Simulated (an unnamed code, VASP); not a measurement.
## TiZn3 in VASP and in the unnamed code

INCAR

```
ALGO = Normal
EDIFF = 1E-8
ENCUT = 520
GGA = CA
ISIF = 2
ISMEAR = -1
LASPH = True
LCHARG = False
LEFG = True
LREAL = False
LWAVE = False
NBANDS = 32
NELM = 100
PREC = Accurate
SIGMA = 0.05
```

File KPOINTS:

```
k-points
0
Gamma
  9 9 9
```

POSCAR

```
TiZn3
1.0
    4.0093215403      0.0000000000      0.0000000000
    0.0000000000      4.0093215403      0.0000000000
    0.0000000000      0.0000000000      4.0093215403
Ti Zn
1 3
Direct
    0.0000000000      0.0000000000      0.0000000000
    0.0000000000      0.5000000000      0.5000000000
    0.5000000000      0.0000000000      0.5000000000
    0.5000000000      0.5000000000      0.0000000000
```

Input for the unnamed code:

```yaml
crystal:
  lattice:
    - [4.0093215403, 0.0, 0.0]
    - [0.0, 4.0093215403, 0.0]
    - [0.0, 0.0, 4.0093215403]
  atoms:
    - { symbol: Ti, position: [0.0, 0.0, 0.0] }
    - { symbol: Zn, position: [0.0, 0.5, 0.5] }
    - { symbol: Zn, position: [0.5, 0.0, 0.5] }
    - { symbol: Zn, position: [0.5, 0.5, 0.0] }
kpoints:
  mp_grid: { grid: [9, 9, 9] }
scf:
  occupations: { method: fermi_dirac, width: 0.05 }
hamiltonian:
  xc: lda
  pseudopotentials: { kind: all_electron, datasets: crystal }
output:
  forces: true
  stress: true
  eigenvalues: true
  efg: { contact_densities: true }
```

Change from the starting cell: volume scaled by 1.06, crystal datasets.

Alike in both runs: task electric field gradients; functional LDA; k mesh 9 × 9 × 9; occupations fermi-dirac, width 0.05 eV; no spin polarisation.

|  | VASP | unnamed code |
| --- | --- | --- |
| version | VASP 6.6.1 | unnamed code |
| potentials or method | VASP PAW LDA potentials, release 64 (Ti_sv, Zn), cutoff 520 eV | all-electron PAW with datasets made for the crystal, scalar-relativistic |

|  | VASP | unnamed code | unnamed code less VASP |
| --- | --- | --- | --- |
| pressure (GPa) | -13.4 | -13.8 | -0.40 |
| size of Vzz on the site where it differs most (V/Å²) | 38.0 | 38.5 | +0.47 |

LDA's correlation is that of Perdew and Zunger in VASP and of Perdew and Wang (1992) in the unnamed code. The unnamed code ran all-electron here, and VASP with PAW potentials.

Run times:

|  | VASP | unnamed code |
| --- | --- | --- |
| wall time | not given | 7.8 s |
| run on | 1 core | 1 thread |
| processor | Intel Xeon 6975P-C (Granite Rapids) | Intel Xeon 6975P-C (Granite Rapids) |
| launch command | `mpirun -np 1 vasp_std > vasp.out` | `dft run input.yaml --threads 1 --pin off --max-ram 4096MiB --backend cpu --events-out ev --progress --plain --runs-dir out` |

Each time is that of a single run on a shared host, so it is rough. A time includes anything else that the run computed. The unnamed code was a development build.
